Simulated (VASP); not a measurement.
Input of a VASP 6.6.1 run:

POSCAR

```
RbMgSbO3
1.0
    3.0914557107      1.7848527868      3.9784741498
   -3.0914557107      1.7848527868      3.9784741498
    0.0000000000     -3.5697055735      3.9784741498
Rb Mg Sb O
1 1 1 3
Direct
    0.8779837598      0.8779837598      0.8779837598
    0.3319735932      0.3319735932      0.3319735932
    0.5754906610      0.5754906610      0.5754906610
    0.4945870290      0.4945870290      0.9658740480
    0.9658740480      0.4945870290      0.4945870290
    0.4945870290      0.9658740480      0.4945870290
```

File INCAR.step1:

```
  PREC = Accurate
  ENCUT = 920
  ISMEAR = 0
  SIGMA = 0.05
  LREAL = F
  LASPH = T
  NELM = 120
  NBANDS = 35
  GGA = PE
  ALGO = Normal
  EDIFF = 1E-5
  LWAVE = T
  LCHARG = F
  GGA_COMPAT = F
```

File INCAR.step2:

```
  PREC = Accurate
  ENCUT = 920
  EDIFF = 1E-6
  ISMEAR = 0
  SIGMA = 0.05
  LREAL = F
  LASPH = T
  NELM = 120
  ALGO = Normal
  ISIF = 2
  LWAVE = F
  LCHARG = F
  METAGGA = R2SCAN
  LMIXTAU = T
  NBANDS = 35
  ISTART = 1
  GGA_COMPAT = F
```

File KPOINTS:

```
Automatic mesh
0
Gamma
  6 6 6
```

Potentials or basis: VASP PAW PBE potentials, release 64 (Rb_sv, Mg_sv, Sb_d_GW, O).

Command:

```console
$ cat potpaw_PBE.64/Rb_sv/POTCAR potpaw_PBE.64/Mg_sv/POTCAR potpaw_PBE.64/Sb_d_GW/POTCAR potpaw_PBE.64/O/POTCAR > POTCAR
$ cp INCAR.step1 INCAR
$ mpirun -np 1 vasp_std > vasp.out
$ cp INCAR.step2 INCAR
$ mpirun -np 1 vasp_std > vasp.out
```

(1) Predict the largest force.

(2) What does it give for the pressure?

## Answers

(1) 0.371 eV/Å.

(2) 0.8 GPa.

Caveat: the cell differs from its parent crystal (strain -0.0100 x Voigt [0, 0, 1, 0, 0, 0]); the PAW data sets were made with another functional, which shifts forces and pressure a little.

Cost: the r2SCAN single point behind this (6 atoms in its input) took 25 min of wall time on one MPI rank of Intel Xeon Platinum 8259CL (Skylake/Cascade Lake). The host was shared with other jobs, which can slow a run.
